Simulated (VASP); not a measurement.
Set up this calculation in VASP 6.6.1, as the native input.

| Item | Value |
| --- | --- |
| Task | single point |
| Functional | TPSS |
| Potentials or basis | VASP PAW PBE potentials, release 64 (Cl, Na_pv) |
| Cutoff | 650 eV |
| k mesh | 13 × 13 × 13 |
| Occupations | gaussian, width 0.03 eV |
| Spin | no spin polarisation |
| Tolerance level | standard |
| Purpose | levels |
| Further INCAR settings | ALGO = Normal; EDIFF = 1e-07 |

The structure of NaCl lies in POSCAR:

```
NaCl
1.0
    0.0000000000      2.7940632177      2.7940632177
    2.7940632177      0.0000000000      2.7940632177
    2.7940632177      2.7940632177      0.0000000000
Cl Na
1 1
Direct
    0.5000000000      0.5000000000      0.5000000000
    0.0000000000      0.0000000000      0.0000000000
```

These files were run (other wordings do the same):

INCAR

```
METAGGA = TPSS
ISMEAR = 0
SIGMA = 0.03
LWAVE = False
LCHARG = False
ISIF = 2
PREC = Accurate
LASPH = True
LREAL = False
ALGO = Normal
EDIFF = 1E-7
NELM = 120
GGA_COMPAT = False
ENCUT = 650
EFERMI = MIDGAP
LMIXTAU = True
```

KPOINTS

```
Automatic mesh
0
Gamma
  13 13 13
  0 0 0
```

Potentials or basis: VASP PAW PBE potentials, release 64 (Cl, Na_pv).

The run is started by

```sh
$ cat potpaw_PBE.64/Cl/POTCAR potpaw_PBE.64/Na_pv/POTCAR > POTCAR
$ mpirun -np 1 vasp_std > vasp.out
```

Results of the run:

```json
{"Pressure": "1.2 GPa", "Band gap on the k mesh": "5.55 eV"}
```

Caveat: the PAW data sets were made with another functional, which shifts forces and pressure a little; an odd mesh through Γ misses points on the zone boundary, where band edges can lie.

Run time: 5.4 min on 1 thread of Intel(R) Xeon(R) Platinum 8259CL CPU @ 2.50GHz (Skylake/Cascade Lake) (shared host), peak memory 0.24 GiB.
